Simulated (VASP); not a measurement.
# MgCd2O3 in VASP: further runs, part 3 of 3

VASP 6.6.1. The steps go on from the part before.

## (5) Single point, PBE

This run uses another cell than the first one, of 19.12 Å³/atom.

INCAR reads:

```
SYSTEM = MgCd2O3
  PREC = Accurate
  ENCUT = 600
  EDIFF = 1E-6
  ISMEAR = 0
  SIGMA = 0.15
  LREAL = .FALSE.
  LASPH = .TRUE.
  NELM = 120
  ALGO = Normal
  ISIF = 2
  LWAVE = .FALSE.
  LCHARG = .FALSE.
  GGA = PE
  NBANDS = 31
  GGA_COMPAT = .FALSE.
```

KPOINTS reads:

```
Automatic mesh
0
G
  4 4 2
  0 0 0
```

POSCAR reads:

```
MgCd2O3
1.0
    3.7164842231      0.0000000000      0.0000000000
   -1.8582421116      3.2185697500      0.0000000000
    0.0000000000      0.0000000000      9.5919211212
Mg Cd O
1 2 3
Direct
    0.0000000000      0.0000000000      0.5000000000
    0.0000000000      0.0000000000      0.7785393179
    0.0000000000      0.0000000000      0.2214606821
    0.3333333333      0.6666666667      0.0000000000
    0.6666666667      0.3333333333      0.0000000000
    0.0000000000      0.0000000000      0.0000000000
```

Potentials or basis: VASP PAW PBE potentials, release 64 (Mg, Cd, O).

Command:

```sh
> cat potpaw_PBE.64/Mg/POTCAR potpaw_PBE.64/Cd/POTCAR potpaw_PBE.64/O/POTCAR > POTCAR
> mpirun -np 1 vasp_std > vasp.out
```

OUTCAR:

```text
SYSTEM = MgCd2O3
   PREC = Accurate
   ENCUT = 600
   EDIFF = 1E-6
   ISMEAR = 0
   LREAL = .FALSE.
   LASPH = .TRUE.
   NELM = 120
   ISIF = 2
   GGA = PE

 ion  position               nearest neighbor table
   1  0.000  0.000  0.500-   2 2.67   3 2.67
   2  0.000  0.000  0.779-   6 2.12   1 2.67
   3  0.000  0.000  0.221-   6 2.12   1 2.67
   4  0.333  0.667  0.000-
   5  0.667  0.333  0.000-
   6  0.000  0.000  0.000-   2 2.12   3 2.12

  LATTYP: Found a hexagonal cell.
 ALAT       =     3.7164842231
 C/A-ratio  =     2.5809126436

  Lattice vectors:

 A1 = (   3.7164842231,   0.0000000000,   0.0000000000)
 A2 = (  -1.8582421116,   3.2185697500,   0.0000000000)
 A3 = (   0.0000000000,   0.0000000000,   9.5919211212)

Analysis of symmetry for initial positions (statically):
=====================================================================
 Subroutine PRICEL returns:
 Original cell was already a primitive cell.

 Routine SETGRP: Setting up the symmetry group for a
 hexagonal supercell.

 Subroutine GETGRP returns: Found 24 space group operations
 (whereof 24 operations were pure point group operations)
 out of a pool of 24 trial point group operations.

The static configuration has the point symmetry D_6h.

Analysis of symmetry for dynamics (positions and initial velocities):
=====================================================================
 Subroutine PRICEL returns:
 Original cell was already a primitive cell.

 Routine SETGRP: Setting up the symmetry group for a
 hexagonal supercell.

 Subroutine GETGRP returns: Found 24 space group operations
 (whereof 24 operations were pure point group operations)
 out of a pool of 24 trial point group operations.

The dynamic configuration has the point symmetry D_6h.

 Subroutine INISYM returns: Found 24 space group operations
 (whereof 24 operations are pure point group operations),
 and found     1 'primitive' translations
[... 106 lines left out ...]
     AMIX_MAG =   1.60;   BMIX_MAG =  1.00
  volume/ion in A,a.u.               =      19.12       129.05
  Fermi-wavevector in a.u.,A,eV,Ry     =   1.189393  2.247627 19.247566  1.414656
  Thomas-Fermi vector in A             =   2.325501
   LORBIT       =      0    0 simple, 1 ext, 2 COOP (PROOUT), +10 PAW based schemes
   GGA     = PE    functional components
   LHFCALC =     F    Hartree Fock is set to
   AEXX    =    0.0000 exact exchange contribution
   IVDW    =     0    specifies the selected vdW correction
   LEPSILON=     F    determine dielectric tensor
   LRPA    =     F    only Hartree local field effects (RPA)
 non-spin polarized calculation
 Gauss-broadening in eV      SIGMA  =   0.15
  energy-cutoff  :      600.00
  volume of cell :      114.74
 maximum number of plane-waves:      3849
 NGX is ok and might be reduce to    30

 number of electron      44.0000011 magnetization

 Free energy of the ion-electron system (eV)
  ---------------------------------------------------
  ext. energy  EPLUGINS =         0.00000000
  ---------------------------------------------------
  free energy    TOTEN  =       -13.32617242 eV

  energy without entropy =      -13.24052180  energy(sigma->0) =      -13.28334711

 E-fermi :   0.9475     XC(G=0):  -9.2541

 val. band max:        0.9458896013   @ k =   0.2500   0.2500   0.5000
 cond. band min:       1.0100238289   @ k =   0.5000   0.0000   0.0000
 fundamental gap:      0.0641342277
 Fermi energy:         0.9475214742

 k-point     1 :       0.0000    0.0000    0.0000
  band No.  band energies     occupation
      1     -19.4977      2.00000
      2     -15.1196      2.00000
      3     -14.4453      2.00000
      4      -7.6686      2.00000
      5      -6.9584      2.00000
      6      -6.9584      2.00000
[... 261 lines left out ...]
     30       6.6282      0.00000
     31       7.0926      0.00000

------------------------ aborting loop because EDIFF is reached ----------------------------------------

  FORCE on cell =-STRESS in cart. coord.  units (eV):
  Direction    XX          YY          ZZ          XY          YZ          ZX
  --------------------------------------------------------------------------------------
  -------------------------------------------------------------------------------------
  Total       -0.1555288     -0.1555288      0.7625477      0.0000000      0.0000000     -0.0000000
  in kB       -2.1718034     -2.1718034     10.6482142      0.0000000      0.0000000     -0.0000000
  external PRESSURE =       2.1015358 kB  Pullay stress =       0.0000000 kB

 VOLUME and BASIS-vectors are now :
 -----------------------------------------------------------------------------
  energy-cutoff  :      600.00
  volume of cell :      114.74
      direct lattice vectors                 reciprocal lattice vectors
     3.716484223  0.000000000  0.000000000     0.269071504  0.155348505  0.000000000
    -1.858242112  3.218569750  0.000000000     0.000000000  0.310697011  0.000000000
     0.000000000  0.000000000  9.591921121     0.000000000  0.000000000  0.104254402

 POSITION                                       TOTAL-FORCE (eV/Angst)
 -----------------------------------------------------------------------------------
      0.00000      0.00000      4.79596         0.000000      0.000000      0.000000
      0.00000      0.00000      7.46769         0.000000     -0.000000     -0.198719
      0.00000      0.00000      2.12423        -0.000000      0.000000      0.198719
     -0.00000      2.14571      0.00000        -0.000000      0.000000      0.000000
      1.85824      1.07286      0.00000         0.000000     -0.000000      0.000000
      0.00000      0.00000      0.00000         0.000000      0.000000      0.000000
 -----------------------------------------------------------------------------------
    total drift:                               -0.000000      0.000000      0.000000

  FREE ENERGIE OF THE ION-ELECTRON SYSTEM (eV)
  ---------------------------------------------------
  free  energy   TOTEN  =       -13.3261724184 eV

  energy  without entropy=      -13.2405218009  energy(sigma->0) =      -13.28334711
```

stdout:

```text
POSCAR found type information on POSCAR MgCdO
 POSCAR found :  3 types and       6 ions
 scaLAPACK will be used
 LDA part: xc-table for (Slater+PW92), standard interpolation
 POSCAR, INCAR and KPOINTS ok, starting setup
 FFT: planning ... GRIDC
 FFT: planning ... GRID_SOFT
 FFT: planning ... GRID
 WAVECAR not read
 entering main loop
```

It took 41 s on 1 thread of Intel Xeon 8481C, shared host; peak memory 0.26 GiB.

What came out:

```
Free energy            : -13.3262 eV
Pressure               : 0.2 GPa
Largest force          : 0.199 eV/Å
Band gap on the k mesh : zero (bands 22 and 23 overlap by 0.46 eV)
```

Forces on the atoms (eV/Å):
```
Mg   0.000  0.000  0.000
Cd   0.000  0.000 -0.199
Cd   0.000  0.000  0.199
O    0.000  0.000  0.000
O    0.000  0.000  0.000
O    0.000  0.000  0.000
```

Levels at points of the mesh, in eV from the Fermi level:
```csv
k point,band 19,band 20,band 21,band 22,band 23,band 24,band 25,band 26
"(0.00, 0.00, 0.00)",-4.03,-2.52,-1.38,-0.77,-0.46,1.89,1.89,5.15
"(0.50, 0.00, 0.00)",-1.76,-1.40,-0.41,-0.11,0.06,0.26,0.31,1.80
"(0.00, 0.00, 0.50)",-4.03,-3.65,-1.38,-0.77,1.01,1.89,1.89,3.12
"(0.50, 0.00, 0.50)",-1.67,-1.35,-0.58,-0.18,0.06,0.26,0.31,1.22
```

Caveat: the k points lie up to 0.49 Å⁻¹ apart; semilocal functionals underestimate gaps, and a narrow one can read as zero.

## (6) Relaxation of cell and atoms, PBE

This run uses another cell than the first one, of 14.58 Å³/atom.

INCAR reads:

```
PREC = Accurate ; ENCUT = 600
EDIFF = 1E-7 ; ISMEAR = 0
SIGMA = 0.15 ; LREAL = F
LASPH = T ; NELM = 120
ALGO = Normal ; ISIF = 3
LWAVE = F ; LCHARG = F
GGA = PE ; IBRION = 2
NSW = 36 ; EDIFFG = -0.08
GGA_COMPAT = F ; NELMIN = 4
```

KPOINTS reads:

```
regular mesh
0
Gamma
  3 3 3
```

POSCAR reads:

```
MgCd2O3
1.0
    5.0942833100      0.0000000000      0.0000000000
   -2.5471416600      4.4117787600      0.0000000000
    0.0000000000      0.0000000000      3.8927744800
Mg Cd O
1 2 3
Direct
    0.0000000000      0.0000000000      0.0000000000
    0.3333333300      0.6666666700      0.0000000000
    0.6666666700      0.3333333300      0.0000000000
    0.0000000000      0.5000000000      0.5000000000
    0.5000000000      0.5000000000      0.5000000000
    0.5000000000      0.0000000000      0.5000000000
```

Potentials or basis: VASP PAW PBE potentials, release 64 (Mg, Cd, O).

Command:

```sh
> cat potpaw_PBE.64/Mg/POTCAR potpaw_PBE.64/Cd/POTCAR potpaw_PBE.64/O/POTCAR > POTCAR
> mpirun -np 1 vasp_std > vasp.out
```

OUTCAR:

```text
PREC = Accurate
   ENCUT = 600
   EDIFF = 1E-7
   ISMEAR = 0
   LREAL = F
   LASPH = T
   NELM = 120
   ISIF = 3
   GGA = PE
   IBRION = 2
   NSW = 36
   EDIFFG = -0.08
   NELMIN = 4

 ion  position               nearest neighbor table
   1  0.000  0.000  0.000-   2 2.94   3 2.94   3 2.94   2 2.94   3 2.94   2 2.94
   2  0.333  0.667  0.000-   4 2.44   4 2.44   6 2.44   6 2.44   5 2.44   5 2.44   3 2.94   3 2.94
                             1 2.94   1 2.94   1 2.94   3 2.94
   3  0.667  0.333  0.000-   4 2.44   4 2.44   6 2.44   6 2.44   5 2.44   5 2.44   2 2.94   2 2.94
                             1 2.94   1 2.94   1 2.94   2 2.94
   4  0.000  0.500  0.500-   2 2.44   3 2.44   2 2.44   3 2.44
   5  0.500  0.500  0.500-   2 2.44   3 2.44   2 2.44   3 2.44
   6  0.500  0.000  0.500-   2 2.44   3 2.44   2 2.44   3 2.44

  LATTYP: Found a hexagonal cell.
 ALAT       =     5.0942833100
 C/A-ratio  =     0.7641456596

  Lattice vectors:

[... 334 lines left out ...]
 cond. band min:       1.6060206916   @ k =   0.3333   0.3333   0.0000
 fundamental gap:      0.4725401272
 Fermi energy:         1.1871494173

 k-point     1 :       0.0000    0.0000    0.0000
  band No.  band energies     occupation
      1     -15.7678      2.00000
      2     -15.0198      2.00000
      3     -15.0198      2.00000
      4      -6.3468      2.00000
      5      -5.7970      2.00000
      6      -5.6204      2.00000
[... 202 lines left out ...]
--------------------------------------- Ionic step        6  -------------------------------------------

 number of electron      43.9999983 magnetization

 Free energy of the ion-electron system (eV)
  ---------------------------------------------------
  ext. energy  EPLUGINS =         0.00000000
  ---------------------------------------------------
  free energy    TOTEN  =       -20.69797263 eV

  energy without entropy =      -20.60849287  energy(sigma->0) =      -20.65323275

 E-fermi :   1.5070     XC(G=0): -10.1577

 val. band max:        1.4568738622   @ k =   0.3333  -0.0000   0.0000
 cond. band min:       1.9698711100   @ k =   0.3333   0.3333   0.0000
 fundamental gap:      0.5129972478
 Fermi energy:         1.5070375104

 k-point     1 :       0.0000    0.0000    0.0000
  band No.  band energies     occupation
      1     -15.6852      2.00000
      2     -14.8482      2.00000
      3     -14.8482      2.00000
      4      -6.2085      2.00000
      5      -5.5656      2.00000
      6      -5.4005      2.00000
[... 196 lines left out ...]
  FREE ENERGIE OF THE ION-ELECTRON SYSTEM (eV)
  ---------------------------------------------------
  free  energy   TOTEN  =       -20.6979726325 eV

  energy  without entropy=      -20.6084928747  energy(sigma->0) =      -20.65323275

 reached required accuracy - stopping structural energy minimisation
```

OSZICAR:

```text
N       E                     dE             d eps       ncg     rms          rms(c)
DAV:   1     0.381710409187E+03    0.38171E+03   -0.25535E+04   320   0.183E+03
DAV:   2     0.557716158598E+01   -0.37613E+03   -0.36155E+03   350   0.430E+02
DAV:   3    -0.249998328252E+02   -0.30577E+02   -0.29314E+02   366   0.116E+02
[... 74 lines left out ...]
DAV:   7    -0.206979945127E+02    0.69970E-04   -0.55202E-04   368   0.156E-01    0.626E-02
DAV:   8    -0.206979775946E+02    0.16918E-04   -0.60807E-05   350   0.827E-02    0.132E-02
DAV:   9    -0.206979735001E+02    0.40944E-05   -0.48899E-06   354   0.144E-02    0.670E-03
DAV:  10    -0.206979726820E+02    0.81809E-06   -0.19667E-06   342   0.877E-03    0.273E-03
DAV:  11    -0.206979726325E+02    0.49526E-07   -0.34958E-07   290   0.516E-03
   6 F= -.20697973E+02 E0= -.20653233E+02  d E =-.182513E+00
```

Run time: 1.7 min. Hardware: 1 thread of Intel Xeon 8481C, shared host; peak memory 0.24 GiB.

What came out:

- Free energy: -20.6980 eV
- Relaxed volume: 15.37 Å³/atom
- Relaxed cell: a = 5.829 Å, b = 5.829 Å, c = 3.133 Å, α = 90.00°, β = 90.00°, γ = 120.00°
- Space group after relaxing (to 0.1 Å): P6/mmm (No. 191)
- Energy gained by relaxing: 528.0 meV/atom
- Ionic steps: 6
- Pressure after relaxing: -0.2 GPa
- Band gap on the k mesh: zero (bands 22 and 23 overlap by 0.04 eV)

Step by step:
| step | energy change (eV) | largest force (eV/Å) | pressure (GPa) | volume (Å³) |
| --- | --- | --- | --- | --- |
| 1 | 0.0000 | 0.0000 | 0.25 | 87.49 |
| 2 | -2.4428 | 0.0000 | 2.07 | 86.75 |
| 3 | -2.9538 | 0.0000 | 6.10 | 85.66 |
| 4 | -2.9857 | 0.0000 | 8.56 | 84.98 |
| 5 | -3.1264 | 0.0000 | -3.54 | 96.03 |
| 6 | -3.1682 | 0.0000 | -0.15 | 92.20 |

Final structure:
```
Mg Cd O
1.0
     5.82949    0.00000    0.00000
    -2.91475    5.04849    0.00000
     0.00000    0.00000    3.13284
Mg Cd O
1 2 3
Direct
  0.00000 0.00000 0.00000
  0.33333 0.66667 0.00000
  0.66667 0.33333 0.00000
  0.00000 0.50000 0.50000
  0.50000 0.50000 0.50000
  0.50000 0.00000 0.50000
```

Levels at points of the mesh, in eV from the Fermi level:
```tsv
k point	band 19	band 20	band 21	band 22	band 23	band 24	band 25	band 26
(0.00, 0.00, 0.00)	-0.65	-0.50	-0.50	-0.09	-0.09	2.60	4.89	4.89
```

Caveat: the k points lie up to 0.67 Å⁻¹ apart in the final cell; semilocal functionals underestimate gaps, and a narrow one can read as zero; a cell axis changed by over 15 % at a fixed basis, so the end point is rough.

## (7) Overview

```tsv
task	cell	k mesh	gap on the mesh (eV)	pressure (GPa)	largest force (eV/Å)
single point	a = 4.938, b = 4.938, c = 4.030 Å, angles 90.0, 90.0, 120.0°, 6 atoms, atomic positions A	3 × 3 × 3	none	1.0	-
single point	a = 5.817, b = 5.817, c = 3.097 Å, angles 90.2, 90.2, 120.0°, 6 atoms, atomic positions B	3 × 3 × 4	none	0.9	0.02
single point	a = 5.833, b = 5.833, c = 3.106 Å, angles 90.0, 90.0, 120.0°, 6 atoms, atomic positions C	3 × 3 × 3	none	0.8	-
single point	a = 3.716, b = 3.716, c = 9.592 Å, angles 90.0, 90.0, 120.0°, 6 atoms, atomic positions D	4 × 4 × 2	none	0.2	0.20
relaxation of cell and atoms	relaxed from a = 5.094, b = 5.094, c = 3.893 Å, angles 90.0, 90.0, 120.0°, 6 atoms, atomic positions C	3 × 3 × 3	none	-0.2	-
```

Alike in all rows: level PBE; potentials or basis VASP PAW PBE potentials, release 64 (Mg, Cd, O); no spin polarisation; cutoff (eV) 600; smearing gaussian 0.15 eV.

Caveats: all runs use coarse meshes; semilocal functionals underestimate gaps, and a narrow one can read as zero; a cell axis changed by over 15 % at a fixed basis, so the end point is rough (at least some runs).

Absolute energies hang on the potentials; compare differences alone.

The gap in the log of VASP goes by the Fermi energy; the results here count the filled bands.